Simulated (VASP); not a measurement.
# B3H4NO5 (C2/c) in VASP: further runs

The runs below take B3H4NO5 through electric field gradients, with PBE, RPBE, r2SCAN.

All numbers are computed with VASP 6.6.1; they aren't measurements. Logs are shortened: lines on timing, memory, paths and dates and some standing lists are left out, and cuts for length are marked.

### Step 1. The cell of the first run

Symmetry: C2/c, No. 15, monoclinic system. Conventional cell: a = 9.764 Å, b = 8.807 Å, c = 9.235 Å, α = 90.00°, β = 103.51°, γ = 90.00°. Within 1.9 Å of B (site symmetry 1) lie 4 O at 1.45 to 1.52 Å. Within 1.8 Å of B (site symmetry 1) lie 3 O at 1.36 to 1.39 Å. Within 1.9 Å of B (site symmetry 1) lie 4 O at 1.42 to 1.54 Å. Within 1.4 Å of H (site symmetry 1) lie 1 N at 1.04 Å. Within 1.4 Å of H (site symmetry 1) lie 1 N at 1.04 Å. H (site symmetry 1) has 1 N at 1.02 Å within 1.4 Å. H (site symmetry 1) has 1 N at 1.04 Å within 1.4 Å. N (site symmetry 1) has 4 H at 1.02 to 1.04 Å within 1.4 Å.

### Step 2. Electric field gradients, PBE

INCAR reads:

```
PREC = Accurate
ENCUT = 520
EDIFF = 1E-8
ISMEAR = -1
SIGMA = 0.02
LREAL = Auto
LASPH = T
NELM = 100
ALGO = Normal
ISIF = 2
LWAVE = F
LCHARG = F
GGA = PE
LEFG = T
NBANDS = 128
LUSENCCL = F
```

KPOINTS reads:

```
regular mesh
0
Gamma
  4 4 3
```

POSCAR reads:

```
B3H4NO5
1.0
    4.8818491284     -4.4032878400      0.0000000000
    4.8818491284      4.4032878400      0.0000000000
   -2.1575428370      0.0000000000      8.9797470284
B H N O
12 16 4 20
Direct
    0.7941794800      0.7976872200      0.2673000200
    0.2023127800      0.2058205200      0.2326999800
    0.2058205200      0.2023127800      0.7326999800
    0.7976872200      0.7941794800      0.7673000200
    0.4316838900      0.9222131200      0.3188203600
    0.0777868800      0.5683161100      0.1811796400
    0.5683161100      0.0777868800      0.6811796400
    0.9222131200      0.4316838900      0.8188203600
    0.1131968100      0.0329723200      0.4331365300
    0.9670276800      0.8868031900      0.0668634700
    0.8868031900      0.9670276800      0.5668634700
    0.0329723200      0.1131968100      0.9331365300
    0.6394490000      0.1455764300      0.1092030800
    0.8544235700      0.3605510000      0.3907969200
    0.3605510000      0.8544235700      0.8907969200
    0.1455764300      0.6394490000      0.6092030800
    0.6786386300      0.3091599200      0.9978943600
    0.6908400800      0.3213613700      0.5021056400
    0.3213613700      0.6908400800      0.0021056400
    0.3091599200      0.6786386300      0.4978943600
    0.5040134400      0.3763222100      0.1226128400
    0.6236777900      0.4959865600      0.3773871600
    0.4959865600      0.6236777900      0.8773871600
    0.3763222100      0.5040134400      0.6226128400
    0.4471411500      0.2009514300      0.9749181300
    0.7990485700      0.5528588500      0.5250818700
    0.5528588500      0.7990485700      0.0250818700
    0.2009514300      0.4471411500      0.4749181300
    0.5692788200      0.2622399800      0.0510857000
    0.7377600200      0.4307211800      0.4489143000
    0.4307211800      0.7377600200      0.9489143000
    0.2622399800      0.5692788200      0.5510857000
    0.9091397000      0.9265743400      0.4037448400
    0.0734256600      0.0908603000      0.0962551600
    0.0908603000      0.0734256600      0.5962551600
    0.9265743400      0.9091397000      0.9037448400
    0.7886748700      0.8987948400      0.1371991600
    0.1012051600      0.2113251300      0.3628008400
    0.2113251300      0.1012051600      0.8628008400
    0.8987948400      0.7886748700      0.6371991600
    0.4065404200      0.0939207900      0.2523015200
    0.9060792100      0.5934595800      0.2476984800
    0.5934595800      0.9060792100      0.7476984800
    0.0939207900      0.4065404200      0.7523015200
    0.5910328400      0.7742389400      0.3007218600
    0.2257610600      0.4089671600      0.1992781400
    0.4089671600      0.2257610600      0.6992781400
    0.7742389400      0.5910328400      0.8007218600
    0.2894422600      0.8892491300      0.4053058900
    0.1107508700      0.7105577400      0.0946941100
    0.7105577400      0.1107508700      0.5946941100
    0.8892491300      0.2894422600      0.9053058900
```

Potentials or basis: VASP PAW PBE potentials, release 64 (B, H, N, O).

Launch:

```console
$ cat potpaw_PBE.64/B/POTCAR potpaw_PBE.64/H/POTCAR potpaw_PBE.64/N/POTCAR potpaw_PBE.64/O/POTCAR > POTCAR
$ mpirun -np 1 vasp_std > vasp.out
```

OUTCAR:

```text
PREC = Accurate
   ENCUT = 520
   EDIFF = 1E-8
   ISMEAR = -1
   LREAL = Auto
   LASPH = T
   NELM = 100
   ISIF = 2
   GGA = PE

 ion  position               nearest neighbor table
   1  0.794  0.798  0.267-  45 1.45  42 1.46  37 1.46  33 1.52
   2  0.202  0.206  0.233-  46 1.45  41 1.46  38 1.46  34 1.52
   3  0.206  0.202  0.733-  47 1.45  44 1.46  39 1.46  35 1.52
   4  0.798  0.794  0.767-  48 1.45  43 1.46  40 1.46  36 1.52
   5  0.432  0.922  0.319-  41 1.36  45 1.37  49 1.39
   6  0.078  0.568  0.181-  42 1.36  46 1.37  50 1.39
   7  0.568  0.078  0.681-  43 1.36  47 1.37  51 1.39
   8  0.922  0.432  0.819-  44 1.36  48 1.37  52 1.39
   9  0.113  0.033  0.433-  38 1.42  49 1.45  35 1.51  33 1.54
  10  0.967  0.887  0.067-  37 1.42  50 1.45  36 1.51  34 1.54
  11  0.887  0.967  0.567-  40 1.42  51 1.45  33 1.51  35 1.54
  12  0.033  0.113  0.933-  39 1.42  52 1.45  34 1.51  36 1.54
  13  0.639  0.146  0.109-  29 1.04
  14  0.854  0.361  0.391-  30 1.04
  15  0.361  0.854  0.891-  31 1.04
  16  0.146  0.639  0.609-  32 1.04
  17  0.679  0.309  0.998-  29 1.04
[... 21 lines left out ...]
  39  0.211  0.101  0.863-  12 1.42   3 1.46
  40  0.899  0.789  0.637-  11 1.42   4 1.46
  41  0.407  0.094  0.252-   5 1.36   2 1.46
  42  0.906  0.593  0.248-   6 1.36   1 1.46
[... 8 lines left out ...]
  51  0.711  0.111  0.595-   7 1.39  11 1.45
  52  0.889  0.289  0.905-   8 1.39  12 1.45

  LATTYP: Found a base centered monoclinic cell.
 ALAT       =     9.7636982568
 B/A-ratio  =     0.9019713072
 C/A-ratio  =     0.9458817940
 COS(beta)  =    -0.2336190274

  Lattice vectors:

 A1 = (   4.8818491284,  -4.4032878400,   0.0000000000)
 A2 = (   4.8818491284,   4.4032878400,   0.0000000000)
 A3 = (  -2.1575428370,   0.0000000000,   8.9797470284)

Analysis of symmetry for initial positions (statically):
=====================================================================
 Subroutine PRICEL returns:
 Original cell was already a primitive cell.

 Routine SETGRP: Setting up the symmetry group for a
 base centered monoclinic supercell.

 Subroutine GETGRP returns: Found  4 space group operations
 (whereof  2 operations were pure point group operations)
 out of a pool of  4 trial point group operations.

The static configuration has the point symmetry S_2 .
 The point group associated with its full space group is C_2h.

Analysis of symmetry for dynamics (positions and initial velocities):
=====================================================================
 Subroutine PRICEL returns:
 Original cell was already a primitive cell.

 Routine SETGRP: Setting up the symmetry group for a
 base centered monoclinic supercell.

 Subroutine GETGRP returns: Found  4 space group operations
 (whereof  2 operations were pure point group operations)
 out of a pool of  4 trial point group operations.

The dynamic configuration has the point symmetry S_2 .
 The point group associated with its full space group is C_2h.

 Subroutine INISYM returns: Found  4 space group operations
 (whereof  2 operations are pure point group operations),
 and found     1 'primitive' translations

----------------------------------------------------------------------------------------

                                     Primitive cell

  volume of cell :     386.0606

  direct lattice vectors                    reciprocal lattice vectors
     4.881849128 -4.403287840  0.000000000     0.102420207 -0.113551514  0.024608264
     4.881849128  4.403287840  0.000000000     0.102420207  0.113551514  0.024608264
    -2.157542837  0.000000000  8.979747028    -0.000000000  0.000000000  0.111361712

  length of vectors
     6.574298040  6.574298040  9.235304423     0.154885157  0.154885157  0.111361712

  position of ions in fractional coordinates (direct lattice)
     0.794179480  0.797687220  0.267300020
     0.202312780  0.205820520  0.232699980
     0.205820520  0.202312780  0.732699980
     0.797687220  0.794179480  0.767300020
     0.431683890  0.922213120  0.318820360
     0.077786880  0.568316110  0.181179640
[... 173 lines left out ...]
   POTIM  = 0.5000    time-step for ionic-motion
   TEBEG  =    0.0;   TEEND  =   0.0 temperature during run
   PSTRESS=    0.0 pullay stress
   NELECT =     192.0000    total number of electrons
   NUPDOWN=      -1.0000    fix difference up-down
   EMIN   =  10.00;   EMAX   =-10.00  energy-range for DOS
   EFERMI =   0.00;   METHOD = LEGACY
   ISMEAR =    -1;   SIGMA  =   0.02  broadening in eV -4-tet -1-fermi 0-gaus
   EFERMI_NEDOS =   21; number of points for ismear=-14 and -15
   IALGO  =     38    algorithm
   IMIX   =      4    mixing-type and parameters
     AMIX     =   0.40;   BMIX     =  1.00
     AMIX_MAG =   1.60;   BMIX_MAG =  1.00
  volume/ion in A,a.u.               =       7.42        50.10
  Fermi-wavevector in a.u.,A,eV,Ry     =   1.297050  2.451069 22.889609  1.682339
  Thomas-Fermi vector in A             =   2.428467
   LORBIT       =      0    0 simple, 1 ext, 2 COOP (PROOUT), +10 PAW based schemes
   GGA     = PE    functional components
   LHFCALC =     F    Hartree Fock is set to
   AEXX    =    0.0000 exact exchange contribution
   IVDW    =     0    specifies the selected vdW correction
   LEPSILON=     F    determine dielectric tensor
   LRPA    =     F    only Hartree local field effects (RPA)
 non-spin polarized calculation
  energy-cutoff  :      520.00
  volume of cell :      386.06
 maximum number of plane-waves:     10429
 NGX is ok and might be reduce to    50

 number of electron     192.0000021 magnetization

 Free energy of the ion-electron system (eV)
  ---------------------------------------------------
  ext. energy  EPLUGINS =         0.00000000
  ---------------------------------------------------
  free energy    TOTEN  =      -353.21550451 eV

  energy without entropy =     -353.21550451  energy(sigma->0) =     -353.21550451

 E-fermi :   1.4302     XC(G=0):  -9.7988

 val. band max:        0.9659118163   @ k =   0.0000   0.0000   0.0000
 cond. band min:       6.9585370309   @ k =   0.0000   0.0000   0.0000
 fundamental gap:      5.9926252146
 Fermi energy:         1.4302136836

 k-point     1 :       0.0000    0.0000    0.0000
  band No.  band energies     occupation
      1     -20.0485      2.00000
      2     -19.5278      2.00000
      3     -19.1027      2.00000
      4     -18.6034      2.00000
      5     -18.4314      2.00000
      6     -18.2932      2.00000
[... 1876 lines left out ...]
    107      10.0242      0.00000
    108      10.1872      0.00000
 [bands above 108 left out]

------------------------ aborting loop because EDIFF is reached ----------------------------------------

  FORCE on cell =-STRESS in cart. coord.  units (eV):
  Direction    XX          YY          ZZ          XY          YZ          ZX
  --------------------------------------------------------------------------------------
  -------------------------------------------------------------------------------------
  Total       11.2775125     12.3837475     10.6480478      0.0000000      0.0000000     -1.6297477
  in kB       46.8024266     51.3933757     44.1901064      0.0000000      0.0000000     -6.7635615
  external PRESSURE =      47.4619696 kB  Pullay stress =       0.0000000 kB

 VOLUME and BASIS-vectors are now :
 -----------------------------------------------------------------------------
  energy-cutoff  :      520.00
  volume of cell :      386.06
      direct lattice vectors                 reciprocal lattice vectors
     4.881849128 -4.403287840  0.000000000     0.102420207 -0.113551514  0.024608264
     4.881849128  4.403287840  0.000000000     0.102420207  0.113551514  0.024608264
    -2.157542837  0.000000000  8.979747028    -0.000000000  0.000000000  0.111361712

 POSITION                                       TOTAL-FORCE (eV/Angst)
 -----------------------------------------------------------------------------------
      7.19454      0.01545      2.40029         0.046380     -0.019512     -0.023519
      1.49039      0.01545      2.08959        -0.046380     -0.019512      0.023519
      0.41161     -0.01545      6.57946        -0.046380      0.019512      0.023519
      6.11577     -0.01545      6.89016         0.046380      0.019512     -0.023519
      5.92165      2.15994      2.86293        -0.021940      0.071107      0.033842
      2.76327      2.15994      1.62695         0.021940      0.071107     -0.033842
[... 44 lines left out ...]
      2.72643     -2.64112      5.34020         0.196646      0.183391     -0.138252
      3.80096     -2.64112      8.12942        -0.196646      0.183391      0.138252
 -----------------------------------------------------------------------------------
    total drift:                               -0.000000     -0.000000     -0.000000

  FREE ENERGIE OF THE ION-ELECTRON SYSTEM (eV)
  ---------------------------------------------------
  free  energy   TOTEN  =      -353.2155045121 eV

  energy  without entropy=     -353.2155045121  energy(sigma->0) =     -353.21550451

 Electric field gradients (V/A^2)
---------------------------------------------------------------------
 ion       V_xx      V_yy      V_zz      V_xy      V_xz      V_yz
---------------------------------------------------------------------
   1       1.731    -4.093     2.361     1.264     5.171    -1.165
   2       1.731    -4.093     2.361    -1.264     5.171     1.165
   3       1.731    -4.093     2.361     1.264     5.171    -1.165
   4       1.731    -4.093     2.361    -1.264     5.171     1.165
   5       3.564   -17.950    14.387    -1.088    21.535     0.123
   6       3.564   -17.950    14.387     1.088    21.535    -0.123
[... 44 lines left out ...]
  51      -9.625    31.314   -21.689   -46.432   -28.508    36.601
  52      -9.625    31.314   -21.689    46.432   -28.508   -36.601
---------------------------------------------------------------------

 Electric field gradients after diagonalization (V/A^2)
 (convention: |V_zz| > |V_xx| > |V_yy|)
----------------------------------------------------------------------
 ion       V_xx      V_yy      V_zz     asymmetry (V_yy - V_xx)/ V_zz
----------------------------------------------------------------------
   1      -5.398    -1.829     7.227       0.494
   2      -5.398    -1.829     7.227       0.494
   3      -5.398    -1.829     7.227       0.494
   4      -5.398    -1.829     7.227       0.494
   5     -18.135   -13.052    31.186       0.163
   6     -18.135   -13.052    31.186       0.163
[... 44 lines left out ...]
  51     -44.836   -37.351    82.187       0.091
  52     -44.836   -37.351    82.187       0.091
----------------------------------------------------------------------

           NMR quadrupolar parameters

 Cq : quadrupolar parameter    Cq=e*Q*V_zz/h
 eta: asymmetry parameters     (V_yy - V_xx)/ V_zz
 Q  : nuclear electric quadrupole moment in mb (millibarn)
----------------------------------------------------------------------
 ion       Cq(MHz)       eta       Q (mb)
----------------------------------------------------------------------
   1       0.017       0.494       1.000
   2       0.017       0.494       1.000
   3       0.017       0.494       1.000
   4       0.017       0.494       1.000
   5       0.075       0.163       1.000
   6       0.075       0.163       1.000
[... 44 lines left out ...]
  51       0.199       0.091       1.000
  52       0.199       0.091       1.000
----------------------------------------------------------------------
```

Wall time 8.9 min (1 × NVIDIA H100 80GB with 1 thread of Intel Xeon Platinum 8481C at 2.70GHz (Sapphire Rapids), shared host); peak memory 1.7 GiB.

Results:

```
Free energy                             : -353.2155 eV
Pressure                                : 4.7 GPa
Largest force                           : 0.302 eV/Å
Band gap on the k mesh                  : 5.99 eV
Largest electric field gradient by atom : B +7.2, +31.2, +9.5 (each value once); H +26.8, +26.1, +32.7 (each value once); N +9.5; O -120.1, +89.0, +81.3, +89.8, +82.2 (each value once) V/Å²
```

Forces in eV/Å, atoms in the order of the input:
```
B    0.046 -0.020 -0.024
B   -0.046 -0.020  0.024
B   -0.046  0.020  0.024
B    0.046  0.020 -0.024
B   -0.022  0.071  0.034
B    0.022  0.071 -0.034
B    0.022 -0.071 -0.034
B   -0.022 -0.071  0.034
B    0.002 -0.027 -0.017
B   -0.002 -0.027  0.017
B   -0.002  0.027  0.017
B    0.002  0.027 -0.017
H   -0.101 -0.210  0.127
H    0.101 -0.210 -0.127
H    0.101  0.210 -0.127
H   -0.101  0.210  0.127
H    0.229 -0.085 -0.117
H   -0.229 -0.085  0.117
H   -0.229  0.085  0.117
H    0.229  0.085 -0.117
H    0.016  0.186  0.135
H   -0.016  0.186 -0.135
H   -0.016 -0.186 -0.135
H    0.016 -0.186  0.135
H   -0.155  0.075 -0.162
H    0.155  0.075  0.162
H    0.155 -0.075  0.162
H   -0.155 -0.075 -0.162
N    0.030  0.054  0.027
N   -0.030  0.054 -0.027
N   -0.030 -0.054 -0.027
N    0.030 -0.054  0.027
O   -0.008  0.024 -0.022
O    0.008  0.024  0.022
O    0.008 -0.024  0.022
O   -0.008 -0.024 -0.022
O   -0.058  0.273 -0.072
O    0.058  0.273  0.072
O    0.058 -0.273  0.072
O   -0.058 -0.273 -0.072
O    0.277  0.007 -0.110
O   -0.277  0.007  0.110
O   -0.277 -0.007  0.110
O    0.277 -0.007 -0.110
O   -0.168 -0.206  0.011
O    0.168 -0.206 -0.011
O    0.168  0.206 -0.011
O   -0.168  0.206  0.011
O   -0.197 -0.183  0.138
O    0.197 -0.183 -0.138
O    0.197  0.183 -0.138
O   -0.197  0.183  0.138
```

Stress tensor (GPa, compression positive):
```
 4.68  0.00 -0.68
 0.00  5.14  0.00
-0.68  0.00  4.42
```

Electric field gradients, principal values (V/Å²):
| atom | least | middle | greatest (by size) |
| --- | --- | --- | --- |
| 1 B | -1.829 | -5.398 | 7.227 |
| 2 B | -1.829 | -5.398 | 7.227 |
| 3 B | -1.829 | -5.398 | 7.227 |
| 4 B | -1.829 | -5.398 | 7.227 |
| 5 B | -13.052 | -18.135 | 31.186 |
| 6 B | -13.052 | -18.135 | 31.186 |
| 7 B | -13.052 | -18.135 | 31.186 |
| 8 B | -13.052 | -18.135 | 31.186 |
| 9 B | -1.582 | -7.932 | 9.513 |
| 10 B | -1.582 | -7.932 | 9.513 |
| 11 B | -1.582 | -7.932 | 9.513 |
| 12 B | -1.582 | -7.932 | 9.513 |
| 13 H | -13.002 | -13.831 | 26.833 |
| 14 H | -13.002 | -13.831 | 26.833 |
| 15 H | -13.002 | -13.831 | 26.833 |
| 16 H | -13.002 | -13.831 | 26.833 |
| 17 H | -12.777 | -13.305 | 26.083 |
| 18 H | -12.777 | -13.305 | 26.083 |
| 19 H | -12.777 | -13.305 | 26.083 |
| 20 H | -12.777 | -13.305 | 26.083 |
| 21 H | -15.667 | -17.000 | 32.667 |
| 22 H | -15.667 | -17.000 | 32.667 |
| 23 H | -15.667 | -17.000 | 32.667 |
| 24 H | -15.667 | -17.000 | 32.667 |
| 25 H | -13.211 | -13.553 | 26.764 |
| 26 H | -13.211 | -13.553 | 26.764 |
| 27 H | -13.211 | -13.553 | 26.764 |
| 28 H | -13.211 | -13.553 | 26.764 |
| 29 N | -2.375 | -7.080 | 9.456 |
| 30 N | -2.375 | -7.080 | 9.456 |
| 31 N | -2.375 | -7.080 | 9.456 |
| 32 N | -2.375 | -7.080 | 9.456 |
| 33 O | 47.815 | 72.241 | -120.056 |
| 34 O | 47.815 | 72.241 | -120.056 |
| 35 O | 47.815 | 72.241 | -120.056 |
| 36 O | 47.815 | 72.241 | -120.056 |
| 37 O | -13.941 | -75.027 | 88.969 |
| 38 O | -13.941 | -75.027 | 88.969 |
| 39 O | -13.941 | -75.027 | 88.969 |
| 40 O | -13.941 | -75.027 | 88.969 |
| 41 O | -21.808 | -59.488 | 81.297 |
| 42 O | -21.808 | -59.488 | 81.297 |
| 43 O | -21.808 | -59.488 | 81.297 |
| 44 O | -21.808 | -59.488 | 81.297 |
| 45 O | -23.335 | -66.499 | 89.834 |
| 46 O | -23.335 | -66.499 | 89.834 |
| 47 O | -23.335 | -66.499 | 89.834 |
| 48 O | -23.335 | -66.499 | 89.834 |
| 49 O | -37.351 | -44.836 | 82.187 |
| 50 O | -37.351 | -44.836 | 82.187 |
| 51 O | -37.351 | -44.836 | 82.187 |
| 52 O | -37.351 | -44.836 | 82.187 |

Caveat: the cell stands under pressure; without QUAD_EFG the Cq values of the log hold for a quadrupole moment of 1 mb, not for the nuclei. A k mesh can miss the band edges.

(Continued in part 2 of 3.)
